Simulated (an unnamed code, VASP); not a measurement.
Given: the input of a run of the unnamed code on AlCl.

File input.yaml:

```yaml
crystal:
  lattice:
    - [0.0, 2.84863476, 2.84863476]
    - [2.84863476, 0.0, 2.84863476]
    - [2.84863476, 2.84863476, 0.0]
  atoms:
    - { symbol: Al, position: [0.5, 0.5, 0.5] }
    - { symbol: Cl, position: [0.0, 0.0, 0.0] }
kpoints:
  mp_grid: { grid: [8, 8, 8] }
scf:
  occupations: { method: fermi_dirac, width: 0.05 }
hamiltonian:
  xc: pbe
  pseudopotentials: { kind: all_electron, datasets: crystal }
output:
  forces: true
  stress: true
  eigenvalues: true
  efg: {}
```

Potentials or basis: all-electron PAW datasets made for the crystal.

The run is started by

```console
$ dft run input.yaml --threads 1 --pin off --max-ram 3072MiB --backend cpu --events-out ev --progress --plain --runs-dir out
```

Task: Set up the same calculation for VASP 6.6.1. Potentials there: VASP PAW PBE potentials, release 64 (Al, Cl).

Result: As run (the cutoff follows the program's own potentials):

INCAR

```
SYSTEM = AlCl
PREC = Accurate
ENCUT = 400
EDIFF = 1E-8
ISMEAR = -1
SIGMA = 0.05
LREAL = .FALSE.
LASPH = .TRUE.
NELM = 120
ALGO = Normal
ISIF = 2
LWAVE = .FALSE.
LCHARG = .FALSE.
GGA = PE
LEFG = .TRUE.
NBANDS = 12
GGA_COMPAT = .FALSE.
```

File KPOINTS:

```
Automatic mesh
0
G
  8 8 8
  0 0 0
```

Contents of POSCAR:

```
AlCl
1.0
    0.0000000000      2.8486347600      2.8486347600
    2.8486347600      0.0000000000      2.8486347600
    2.8486347600      2.8486347600      0.0000000000
Al Cl
1 1
Direct
    0.5000000000      0.5000000000      0.5000000000
    0.0000000000      0.0000000000      0.0000000000
```

Potentials or basis: VASP PAW PBE potentials, release 64 (Al, Cl).

The run is started by

```sh
$ cat potpaw_PBE.64/Al/POTCAR potpaw_PBE.64/Cl/POTCAR > POTCAR
$ mpirun -np 1 vasp_std > vasp.out
```

Both were run:

|  | VASP | unnamed code | unnamed code less VASP |
| --- | --- | --- | --- |
| gap on the k mesh at the Fermi level (eV) | 0.53 | 0.53 | +0.004 |
| least direct gap on the mesh (eV) | 0.53 | 0.53 | +0.004 |
| pressure (GPa) | 5.7 | 5.7 | 0.00 |

The unnamed code ran all-electron here, and VASP with PAW potentials.

Time and hardware:

|  | unnamed code | VASP |
| --- | --- | --- |
| wall time | 2.3 s | not given |
| run on | 1 thread | 1 core |
| processor | Arm Neoverse V1 | AMD EPYC 7R43 (Zen 3) |
| launch command | `dft run input.yaml --threads 1 --pin off --max-ram 3072MiB --backend cpu --events-out ev --progress --plain --runs-dir out` | `mpirun -np 1 vasp_std > vasp.out` |

Each run was timed once on a host shared with other jobs, which can slow it. A time includes anything else that the run computed. The unnamed code was a development build.
